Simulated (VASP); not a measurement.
A run of VASP 6.6.1:

INCAR

```
PREC = Accurate
ENCUT = 400
EDIFF = 1E-6
ISMEAR = -1
SIGMA = 0.05
LREAL = F
LASPH = T
NELM = 120
ALGO = Normal
ISIF = 2
LWAVE = F
LCHARG = T
GGA = PS
LELF = T
LVHAR = T
NBANDS = 26
GGA_COMPAT = F
```

KPOINTS

```
Automatic mesh
0
Gamma
  6 6 4
```

POSCAR

```
CdSe
1.0
    4.3022249176     -0.0000002887      0.0000000000
   -2.1511122088      3.7258362157      0.0000000000
    0.0000000000      0.0000000000      7.0207680000
Cd Se
2 2
Direct
    0.3333333000      0.6666667000      0.0001280000
    0.6666667000      0.3333333000      0.5001280000
    0.3333333000      0.6666667000      0.3758720000
    0.6666667000      0.3333333000      0.8758720000
```

Potentials or basis: VASP PAW PBE potentials, release 64 (Cd, Se).

Launch:

```console
$ cat potpaw_PBE.64/Cd/POTCAR potpaw_PBE.64/Se/POTCAR > POTCAR
$ mpirun -np 1 vasp_std > vasp.out
```

Hardware: 1 thread of Intel(R) Xeon(R) Processor (Emerald Rapids) (shared host).

Task: Estimate the wall time of this run.

Result: Wall time 40 s on 1 thread of Intel(R) Xeon(R) Processor (Emerald Rapids), with other jobs on the host, peak memory 0.2 GiB. Counts: scf iterations 14, k points 21.
